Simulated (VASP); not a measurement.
Input of a VASP 6.6.1 run:

The input INCAR:

```
  ALGO = Normal
  EDIFF = 1E-6
  ENCUT = 520
  GGA = PS
  ISIF = 2
  ISMEAR = 0
  LASPH = True
  LCHARG = False
  LREAL = False
  LWAVE = False
  NBANDS = 34
  NELM = 80
  PREC = Accurate
  SIGMA = 0.1
```

File KPOINTS:

```
k-points
0
Gamma
  4 4 2
```

POSCAR

```
Sc2Al
1.0
    4.8975982271     -0.0366055545     -0.0507007564
   -2.4805004536      4.2613745402      0.0154381728
   -0.0638490692     -0.0144138432      6.1747536439
Sc Al
4 2
Direct
    0.0011442837     -0.0220988435     -0.0005929822
    0.0200119774      0.0055233594      0.4920684052
    0.3284685611      0.6788900254      0.7567703594
    0.6601932642      0.3298386481      0.2615353841
    0.3262094397      0.6574383080      0.2443870971
    0.6627271114      0.3065041705      0.7347099420
```

Potentials or basis: VASP PAW PBE potentials, release 64 (Sc_sv, Al).

The run is started by

```bash
$ cat potpaw_PBE.64/Sc_sv/POTCAR potpaw_PBE.64/Al/POTCAR > POTCAR
$ mpirun -np 1 vasp_std > vasp.out
```

Problem. Predict the band gap on the k mesh.

Solution. Zero (bands 25 and 26 overlap by 0.59 eV).

Problem. Estimate the largest force.

Solution. 1.276 eV/Å.

Problem. What does it give for the pressure?

Solution. -1.6 GPa.

Stress tensor (GPa, compression positive):
```
-2.38  1.16  0.91
 1.16 -0.99  0.00
 0.91  0.00 -1.50
```

Caveat: the k points lie up to 0.51 Å⁻¹ apart, too coarse for converged energies and pressures of a metal; the PAW data sets were made with another functional, which shifts forces and pressure a little.

Cost: the PBEsol single point behind this (6 atoms in its input) took 2.4 min on one MPI rank of Intel Xeon Platinum 8259CL (Skylake/Cascade Lake). The host was shared with other jobs.
